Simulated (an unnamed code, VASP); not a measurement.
# Two plane-wave programs on Au

The input INCAR:

```
PREC = Accurate
ENCUT = 520
EDIFF = 1E-7
ISMEAR = 0
SIGMA = 0.15
LREAL = False
LASPH = True
NELM = 100
ALGO = Fast
ISIF = 2
LWAVE = False
LCHARG = False
GGA = PS
NBANDS = 18
```

The input KPOINTS:

```
regular mesh
0
Gamma
  18 18 10
```

The input POSCAR:

```
Au
1.0
    2.8999984104      0.0000000000      0.0000000000
   -1.4499992052      2.5114722944      0.0000000000
    0.0000000000      0.0000000000      4.8800000000
Au
2
Direct
    0.1602608998      0.5399688519      0.7038934426
    0.6666666667      0.3333333333      0.2500000000
```

Input for the unnamed code:

```yaml
crystal:
  lattice:
    - [2.8999984104, 0.0, 0.0]
    - [-1.4499992052, 2.5114722944, 0.0]
    - [0.0, 0.0, 4.88]
  atoms:
    - { symbol: Au, position: [0.1602608998, 0.5399688519, 0.7038934426] }
    - { symbol: Au, position: [0.6666666667, 0.3333333333, 0.25] }
basis:
  ecutwfc: 420
kpoints:
  mp_grid: { grid: [18, 18, 10] }
hamiltonian:
  xc: pbesol
scf:
  occupations: { method: gaussian, width: 0.15 }
output:
  forces: true
  stress: true
  eigenvalues: true
  write_density: true
  write_potential: true
  elf: true
  volumetric_format: npy
```

Alike in both runs: task single point; functional PBEsol; k mesh 18 × 18 × 10; occupations gaussian, width 0.15 eV; no spin polarisation.

|  | VASP | unnamed code |
| --- | --- | --- |
| version | VASP 6.6.1 | unnamed code |
| potentials or method | VASP PAW PBE potentials, release 64 (Au) | scalar-relativistic, plane waves, PAW |
| plane-wave cutoff (eV) | 520 | 420 |
| valence electrons in the cell | 22 | 38 |

VASP gave:

```
gap on the k mesh at the Fermi level (eV)                     : none
pressure (GPa)                                                : 0.3
traceless stress, the component that is largest in VASP (GPa) : 7.15
rms of the force components (eV/Å)                            : 1.272
```

Q: What did the unnamed code give for the same quantities?

A: gap on the k mesh at the Fermi level (eV): none; pressure (GPa): 0.6; traceless stress, the component that is largest in VASP (GPa): 7.17; rms of the force components (eV/Å): 1.278.

VASP's potentials were made for PBE, not for PBEsol. Atom by atom the forces differ by 0.006 eV/Å (rms over components). A gap of «none» marks a metal or a gap that the smearing closes. The functional is the same, so the differences come from potentials, cutoffs and numerics. VASP's potentials hold 22 valence electrons a cell and the unnamed code's 38, so a difference there can come from the potentials and not from the codes.

Spin-orbit coupling is off throughout.

Cost of the runs:

- unnamed code: 86 s of wall time on 1 thread of an Intel Xeon Platinum 8259CL (Skylake/Cascade Lake), started by `dft run input.yaml --threads 1 --pin off --max-ram 2560MiB --backend cpu --events-out ev --progress --plain --runs-dir out`.

Each run was timed once on a host shared with other jobs, which can slow it. A run may also have computed things that aren't shown. The unnamed code was a development build. These times show the scale of the cost.
